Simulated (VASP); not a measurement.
A run of VASP 6.6.1 is set up as follows.

The input INCAR:

```
SYSTEM = Be
PREC     = Accurate       ! precision mode
ENCUT    = 600            ! plane-wave cutoff, eV
EDIFF    = 1E-6           ! SCF threshold, eV
ISMEAR   = 0              ! smearing method
SIGMA    = 0.05           ! smearing width, eV
LREAL    = .FALSE.        ! projectors in reciprocal space
LASPH    = .TRUE.         ! aspherical terms in the spheres
NELM     = 120            ! most SCF steps
ALGO     = Normal         ! electronic algorithm
ISIF     = 2              ! what is computed and relaxed
LWAVE    = .FALSE.        ! write WAVECAR
LCHARG   = .TRUE.         ! write CHGCAR
GGA      = PE             ! functional
LELF     = .TRUE.         ! ELF
LVHAR    = .TRUE.       
NBANDS   = 7              ! bands
GGA_COMPAT= .FALSE.
```

The input KPOINTS:

```
regular mesh
0
G
  22 22 22
  0 0 0
```

The input POSCAR:

```
Be
1.0
    0.0000000000      1.5790088867      1.5790088867
    1.5790088867      0.0000000000      1.5790088867
    1.5790088867      1.5790088867      0.0000000000
Be
1
Direct
    0.0000000000      0.0000000000      0.0000000000
```

Potentials or basis: VASP PAW PBE potentials, release 64 (Be).

Command:

```sh
$ cat potpaw_PBE.64/Be/POTCAR > POTCAR
$ mpirun -np 1 vasp_std > vasp.out
```

Task: Predict the pressure.

Result: 0.2 GPa.

Task: What does it give for the band gap on the k mesh?

Result: Zero (bands 1 and 2 overlap by 0.70 eV).

The PBE single point behind this took 12 s on one MPI rank of Intel Xeon 8481C. The host was shared with other jobs, which can slow a run.
